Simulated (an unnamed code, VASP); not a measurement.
## MnO in VASP and in the unnamed code

File INCAR:

```
PREC = Accurate
ENCUT = 520
EDIFF = 1E-8
ISMEAR = -1
SIGMA = 0.05
LREAL = F
LASPH = T
NELM = 150
ALGO = Normal
ISIF = 2
LWAVE = F
LCHARG = F
ISPIN = 2
MAGMOM = 4 0
LORBIT = 11
LMAXMIX = 4
GGA = PE
LEFG = T
NBANDS = 20
```

The input KPOINTS:

```
regular mesh
0
Gamma
  16 16 16
```

Contents of POSCAR:

```
MnO
1.0
   -0.0444400000      2.1997800000      2.1997800000
    2.1997800000     -0.0444400000      2.1997800000
    2.1997800000      2.1997800000     -0.0444400000
Mn O
1 1
Direct
    0.0000000000      0.0000000000      0.0000000000
    0.5000000000      0.5000000000      0.5000000000
```

Input for the unnamed code:

```yaml
crystal:
  lattice:
    - [-0.04444, 2.19978, 2.19978]
    - [2.19978, -0.04444, 2.19978]
    - [2.19978, 2.19978, -0.04444]
  atoms:
    - { symbol: Mn, position: [0.0, 0.0, 0.0], spin: 4.0 }
    - { symbol: O, position: [0.5, 0.5, 0.5] }
magnetization:
  spin_polarized: true
kpoints:
  mp_grid: { grid: [16, 16, 16] }
scf:
  occupations: { method: fermi_dirac, width: 0.05 }
hamiltonian:
  xc: pbe
  pseudopotentials: { kind: paw }
output:
  forces: true
  stress: true
  eigenvalues: true
  efg: { contact_densities: true }
```

Change from the starting cell: equal xy, yz and zx shear strains of -2 %, PAW files.

Alike in both runs: task electric field gradients; functional PBE; k mesh 16 × 16 × 16; occupations fermi-dirac, width 0.05 eV; collinear spin.

```csv
,VASP,unnamed code
version,VASP 6.6.1,unnamed code
potentials or method,"VASP PAW PBE potentials, release 64 (Mn_pv, O)","PAW with the unnamed code's default frozen-core files, scalar-relativistic"
plane-wave cutoff (eV),520,420
valence electrons in the cell,19,21
```

```csv
,VASP,unnamed code,unnamed code less VASP
pressure (GPa),0.1,-0.2,-0.21
"traceless stress, the component that is largest in VASP (GPa)",1.26,1.25,-0.005
net moment per atom (μB),2.38,2.38,0.000
size of the moment on the site where the two differ most (μB),4.32,4.04,-0.285
size of Vzz on the site where it differs most (V/Å²),3.2,3.5,+0.29
```

Site moments also hang on the region over which each program counts them. VASP's potentials hold 19 valence electrons a cell and the unnamed code's 21, so a difference there can come from the potentials and not from the codes.

How long it took:

- unnamed code: 19 s of wall time on 1 thread of an Intel Xeon Platinum 8488C (Sapphire Rapids), started by `dft run input.yaml --threads 1 --pin off --max-ram 3072MiB --backend cpu --events-out ev --progress --plain --runs-dir out`.

Each time is that of a single run on a host shared with other jobs, which can slow it. A run may also have computed things that aren't shown. The unnamed code was a development build. These times show the scale of the cost.
